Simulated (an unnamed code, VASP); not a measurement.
## BeZn4O in VASP and in the unnamed code

```xyz
6
Lattice="4.1574 0.0000 0.0000 -2.0787 3.6004 0.0000 0.0000 0.0000 4.8638" Properties=species:S:1:pos:R:3 pbc="T T T"
Be    0.0000    0.0000    0.0000
Zn    0.0000    2.4003    0.0000
Zn    2.0787    1.2001    0.0000
Zn    0.0000    2.4003    2.4319
Zn    2.0787    1.2001    2.4319
O     0.0000    0.0000    2.4319
```

Alike in both runs: task single point; functional PBE; k mesh 6 × 6 × 4; occupations gaussian, width 0.1 eV; collinear spin.

```csv
,VASP,unnamed code
version,VASP 6.6.1,unnamed code
potentials or method,"VASP PAW PBE potentials, release 64 (Be, Zn, O)","scalar-relativistic, plane waves, PAW"
plane-wave cutoff (eV),600,420
valence electrons in the cell,56,56
```

```tsv
	VASP	unnamed code	unnamed code less VASP
gap on the k mesh at the Fermi level (eV)	none	none	-
pressure (GPa)	12.2	11.9	-0.39
traceless stress, the component that is largest in VASP (GPa)	5.82	5.91	+0.088
net moment per atom (μB)	0.00	0.03	+0.027
size of the moment on the site where the two differ most (μB)	0.00	0.10	+0.100
```

Site moments also hang on the region over which each program counts them. A gap of «none» marks a metal or a gap that the smearing closes.

Time and hardware:

- unnamed code: 16 s of wall time on 1 thread of an Intel Xeon at 2.7 GHz, started by `dft run input.yaml --threads 1 --pin off --max-ram 2560MiB --backend cpu --events-out ev --progress --plain --runs-dir out`.

Each run was timed once on a host shared with other jobs, which can slow it. A time includes anything else that the run computed. The unnamed code was a development build.
